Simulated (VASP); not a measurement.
# O: single point with LDA

Crystal: O.

```
O
1.0
     0.00000    1.68975    3.40862
     1.67884    0.00000    3.40862
     1.67884    1.68975    0.00000
O
2
Direct
  0.08085 0.08085 0.91915
  0.91915 0.91915 0.08085
```

```
Program                : VASP 6.6.1
Task                   : single point
Functional             : LDA
Potentials or basis    : VASP PAW LDA potentials, release 64 (O)
Cutoff                 : 520 eV
k mesh                 : 22 × 22 × 22
Occupations            : gaussian, width 0.15 eV
Spin                   : no spin polarisation
Dipole correction      : no
Further INCAR settings : ALGO = Normal; EDIFF = 1e-06; NBANDS = 13
```

- Pressure: 38.2 GPa
- Largest force: 14.041 eV/Å
- Band gap on the k mesh: zero (bands 6 and 7 overlap by 2.69 eV)

Forces on the atoms (eV/Å):
```
O     0.000   0.000  14.041
O     0.000   0.000 -14.041
```

Stress tensor (GPa, compression positive):
```
 -7.73   0.00   0.00
  0.00  -7.89   0.00
  0.00   0.00 130.22
```

Levels at points of the mesh, in eV from the Fermi level:
```csv
k point,band 4,band 5,band 6,band 7,band 8,band 9
"(0.00, 0.00, 0.00)",-7.47,-7.45,1.27,1.29,9.35,13.16
"(0.50, 0.00, 0.00)",-8.42,-7.11,-1.98,1.77,11.17,15.51
"(0.50, 0.50, 0.00)",-7.57,-7.56,1.60,1.61,8.56,8.87
"(0.50, 0.00, 0.50)",-10.40,-7.48,-1.56,-0.70,9.53,13.34
"(0.00, 0.50, 0.50)",-10.44,-7.46,-1.60,-0.67,9.52,13.31
```

Wall time 120 s on 1 thread of Intel(R) Xeon(R) 6975P-C (Granite Rapids) (shared host), peak memory 0.37 GiB.

Caveat: the standard files for N, O and F lose accuracy on very short bonds; spin is off for a triplet molecule; the stress differs along the axes, from -8 to 130 GPa; forces of over 1 eV/Å act on the atoms, so gaps and moduli don't describe the material at rest.
